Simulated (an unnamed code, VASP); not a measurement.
Ti6H in VASP and in the unnamed code

The input INCAR:

```
ALGO = Normal
DIPOL = 0.5 0.5 0.323
EDIFF = 1E-6
ENCUT = 520
GGA = PE
IDIPOL = 3
ISIF = 2
ISMEAR = 0
LASPH = T
LCHARG = F
LDIPOL = T
LREAL = F
LWAVE = F
NBANDS = 86
NELM = 80
PREC = Accurate
SIGMA = 0.1
```

KPOINTS

```
k-points
0
Gamma
  5 6 1
```

The input POSCAR:

```
Ti6H
1.0
    5.6639455763      0.0000000000      0.0000000000
    0.0000000000      4.5793473381      0.0000000000
    0.0000000000      0.0000000000     24.5506933039
Ti H
12 2
Direct
    0.2500000000      0.0000000000      0.1629281891
    0.7500000000      0.0000000000      0.1629281891
    0.0000000000      0.5000000000      0.2167736627
    0.5000000000      0.5000000000      0.2167736627
    0.2500000000      0.0000000000      0.2706191363
    0.7500000000      0.0000000000      0.2706191363
    0.2500000000      0.5000000000      0.3256599435
    0.7500000000      0.5000000000      0.3256599435
    0.0000000000      0.0000000000      0.3779650127
    0.5000000000      0.0000000000      0.3779650127
    0.2500000000      0.5000000000      0.4297513383
    0.7500000000      0.5000000000      0.4297513383
   -0.0573804949      0.0000000000      0.4741492698
    0.0573804949      0.0000000000      0.4741492698
```

Input for the unnamed code:

```yaml
crystal:
  lattice:
    - [5.6639455763, 0.0, 0.0]
    - [0.0, 4.5793473381, 0.0]
    - [0.0, 0.0, 24.5506933039]
  atoms:
    - { symbol: Ti, position: [0.25, 0.0, 0.1629281891] }
    - { symbol: Ti, position: [0.75, 0.0, 0.1629281891] }
    - { symbol: Ti, position: [0.0, 0.5, 0.2167736627] }
    - { symbol: Ti, position: [0.5, 0.5, 0.2167736627] }
    - { symbol: Ti, position: [0.25, 0.0, 0.2706191363] }
    - { symbol: Ti, position: [0.75, 0.0, 0.2706191363] }
    - { symbol: Ti, position: [0.25, 0.5, 0.3256599435] }
    - { symbol: Ti, position: [0.75, 0.5, 0.3256599435] }
    - { symbol: Ti, position: [0.0, 0.0, 0.3779650127] }
    - { symbol: Ti, position: [0.5, 0.0, 0.3779650127] }
    - { symbol: Ti, position: [0.25, 0.5, 0.4297513383] }
    - { symbol: Ti, position: [0.75, 0.5, 0.4297513383] }
    - { symbol: H, position: [-0.0573804949, 0.0, 0.4741492698] }
    - { symbol: H, position: [0.0573804949, 0.0, 0.4741492698] }
basis:
  ecutwfc: 420
kpoints:
  mp_grid: { grid: [5, 6, 1] }
hamiltonian:
  xc: pbe
  pseudopotentials: { kind: paw, paw: { folder: soft_1 } }
scf:
  occupations: { method: gaussian, width: 0.1 }
output:
  forces: true
  eigenvalues: true
efield:
  axis: 3
  dipole_correction: true
  ramp_width: 0.04
```

Alike in both runs: task single point; functional PBE; k mesh 5 × 6 × 1; occupations gaussian, width 0.1 eV; no spin polarisation.

```csv
,VASP,unnamed code
version,VASP 6.6.1,unnamed code
potentials or method,"VASP PAW PBE potentials, release 64 (Ti_sv, H)","scalar-relativistic, plane waves, PAW"
plane-wave cutoff (eV),520,420
valence electrons in the cell,146,146
```

```csv
,VASP,unnamed code,unnamed code less VASP
gap on the k mesh at the Fermi level (eV),none,none,-
rms of the force components (eV/Å),1.388,1.382,-0.0065
```

Atom by atom the forces differ by 0.008 eV/Å (rms over components). A gap of «none» marks a metal or a gap that the smearing closes. The unnamed code's warnings: vacuum below fermi.

Cost of the runs:

- unnamed code: 60 s of wall time on 4 threads of an Arm Neoverse N1, started by `dft run input.yaml --threads 4 --pin off --max-ram 12288MiB --backend cpu --events-out ev --progress --plain --runs-dir out`.

Each run was timed once on a shared host, so it is rough. A run may also have computed things that aren't shown. The unnamed code was a development build.
